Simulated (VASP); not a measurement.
Crystal: VN2.

```
V N
1.0
    -2.15075    2.15075    2.49135
     2.15075   -2.15075    2.49135
     2.15075    2.15075   -2.49135
V N
2 4
Cartesian
  0.0036 -0.0853 1.3061
  -0.0927 0.1846 3.6401
  2.7542 0.5619 0.1373
  1.5902 0.4312 2.4596
  -0.6265 1.6569 2.5459
  0.5193 1.7322 -0.2846
```

* Program: VASP 6.6.1
* Task: relaxation of cell and atoms
* Functional: PBE
* Potentials or basis: VASP PAW PBE potentials, release 64 (V_sv, N)
* Cutoff: 600 eV
* k mesh: 6 × 6 × 6
* Occupations: gaussian, width 0.1 eV
* Spin: no spin polarisation

At the start: pressure 12.6 GPa; volume 7.68 Å³/atom.

Problem. How do energy, volume and symmetry change on relaxing?

Solution. Over 27 steps the energy falls by 326.4 meV/atom and the volume is 7.69 Å³/atom (+0.1 %); space group P1 (No. 1, to 0.1 Å) before, I4/mcm (No. 140, to 0.1 Å).

Step by step:
```csv
step,energy change (eV),largest force (eV/Å),pressure (GPa),volume (Å³)
1,0.0000,4.6802,12.56,46.10
2,-1.4093,1.5256,-14.86,50.15
3,-1.5808,1.4295,-13.02,49.06
4,-1.6211,4.2135,12.17,45.38
5,-1.7738,1.5340,-1.19,46.98
6,-1.9068,0.5933,3.93,45.54
7,-1.9080,0.5360,3.31,45.67
8,-1.9503,0.3136,-0.27,46.18
9,-1.9507,0.3077,-0.65,46.24
10,-1.9551,0.3319,0.49,46.13
11,-1.9557,0.2212,0.17,46.16
12,-1.9574,0.0791,-0.14,46.17
13,-1.9575,0.0545,-0.11,46.17
14,-1.9578,0.0372,0.12,46.14
15,-1.9579,0.0518,0.24,46.13
16,-1.9580,0.0319,-0.06,46.17
17,-1.9581,0.0348,-0.09,46.17
18,-1.9582,0.0181,-0.08,46.17
19,-1.9582,0.0155,-0.05,46.16
20,-1.9582,0.0098,0.04,46.15
21,-1.9582,0.0090,0.13,46.14
22,-1.9582,0.0116,-0.07,46.17
23,-1.9582,0.0061,0.09,46.15
24,-1.9582,0.0079,-0.08,46.16
25,-1.9582,0.0068,-0.02,46.16
26,-1.9582,0.0063,0.01,46.16
27,-1.9582,0.0042,-0.07,46.16
```

Final structure:
```
CELL_PARAMETERS angstrom
-2.15163 2.15113 2.49324
2.15161 -2.15144 2.49291
2.15140 2.15169 -2.49272
ATOMIC_POSITIONS crystal
V 0.25315 0.24021 0.00103
V 0.74997 0.73707 0.00103
N 0.11529 0.60226 0.72831
N 0.61518 0.87499 0.50093
N 0.88793 0.37513 0.27374
N 0.38800 0.10235 0.50112
```

Caveat: the run has no spin polarisation.

Cost: the PBE cell relaxation behind this (6 atoms in its input) took 15 min of wall time on one MPI rank of Intel Xeon 6975P-C (Granite Rapids). The command was `mpirun -np 1 vasp_std > vasp.out`. The host was shared with other jobs, which can slow a run.
